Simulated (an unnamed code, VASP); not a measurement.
## One calculation of Ge, two programs

File INCAR:

```
ALGO     = Normal         # electronic algorithm
EDIFF    = 1E-6           # SCF threshold, eV
EDIFFG   = -0.01          # ionic threshold
ENCUT    = 600            # plane-wave cutoff, eV
GGA      = PE             # functional
IBRION   = 2              # ionic algorithm
ISIF     = 3              # what is computed and relaxed
ISMEAR   = 0              # smearing method
KPAR     = 4            
LASPH    = True           # aspherical terms in the spheres
LCHARG   = False          # write CHGCAR
LREAL    = False          # projectors in reciprocal space
LWAVE    = False          # write WAVECAR
NELM     = 100            # most SCF steps
NSW      = 100            # ionic steps
PREC     = Accurate       # precision mode
SIGMA    = 0.01           # smearing width, eV
```

File KPOINTS:

```
k-points
0
Gamma
  6 6 6
```

File POSCAR:

```
Ge
1.0
    6.8409472047      0.0000000000      0.0000000000
    0.0000000000      6.8409472047      0.0000000000
    0.0000000000      0.0000000000      5.6380006291
Ge
10
Direct
    0.0487364767      0.7608631182      0.3366592660
    0.9512635233      0.2391368818      0.3366592660
    0.7391368818      0.5487364767      0.3366592660
    0.2608631182      0.4512635233      0.3366592660
    0.4512635233      0.2608631182      0.6633407340
    0.5487364767      0.7391368818      0.6633407340
    0.7608631182      0.0487364767      0.6633407340
    0.2391368818      0.9512635233      0.6633407340
    0.0000000000      0.0000000000      0.0000000000
    0.5000000000      0.5000000000      0.0000000000
```

Input for the unnamed code:

```yaml
crystal:
  lattice:
    - [6.8409472047, 0.0, 0.0]
    - [0.0, 6.8409472047, 0.0]
    - [0.0, 0.0, 5.6380006291]
  atoms:
    - { symbol: Ge, position: [0.0487364767, 0.7608631182, 0.336659266] }
    - { symbol: Ge, position: [0.9512635233, 0.2391368818, 0.336659266] }
    - { symbol: Ge, position: [0.7391368818, 0.5487364767, 0.336659266] }
    - { symbol: Ge, position: [0.2608631182, 0.4512635233, 0.336659266] }
    - { symbol: Ge, position: [0.4512635233, 0.2608631182, 0.663340734] }
    - { symbol: Ge, position: [0.5487364767, 0.7391368818, 0.663340734] }
    - { symbol: Ge, position: [0.7608631182, 0.0487364767, 0.663340734] }
    - { symbol: Ge, position: [0.2391368818, 0.9512635233, 0.663340734] }
    - { symbol: Ge, position: [0.0, 0.0, 0.0] }
    - { symbol: Ge, position: [0.5, 0.5, 0.0] }
basis:
  ecutwfc: 420
kpoints:
  mp_grid: { grid: [6, 6, 6] }
hamiltonian:
  xc: pbe
scf:
  occupations: { method: gaussian, width: 0.01 }
output:
  forces: true
  stress: true
  eigenvalues: true
  write_density: true
  write_potential: true
  elf: true
  volumetric_format: npy
relax:
  adjacent_minimum: "off"
  f_tol: 0.01
  max_steps: 80
  cell: { stress_tol: 0.05 }
```

Alike in both runs: task relaxation of cell and atoms; functional PBE; k mesh 6 × 6 × 6; occupations gaussian, width 0.01 eV; no spin polarisation.

|  | VASP | unnamed code |
| --- | --- | --- |
| version | VASP 6.6.1 | unnamed code |
| potentials or method | VASP PAW PBE potentials, release 64 (Ge_d) | scalar-relativistic, plane waves, PAW |
| plane-wave cutoff (eV) | 600 | 420 |
| valence electrons in the cell | 140 | 140 |

|  | VASP | unnamed code | unnamed code less VASP |
| --- | --- | --- | --- |
| gap on the k mesh at the Fermi level, each at its own relaxed structure (eV) | 0.05 | 0.05 | -0.001 |
| relaxed volume (Å³/atom) | 26.31 | 26.30 | -0.003 |
| relaxed length of the cell vector where the two differ most in proportion (Å) | 5.647 | 5.650 | +0.0035 |

Run times:

- unnamed code: 248 s of wall time on 1 thread of an Intel Xeon 6975P-C (Granite Rapids), started by `dft run input.yaml --threads 1 --pin off --max-ram 2560MiB --backend cpu --events-out ev --progress --plain --runs-dir out`.

Each time is that of a single run on a host shared with other jobs, which can slow it. The unnamed code's time covers its whole relaxation, of 6 steps. The unnamed code was a development build.
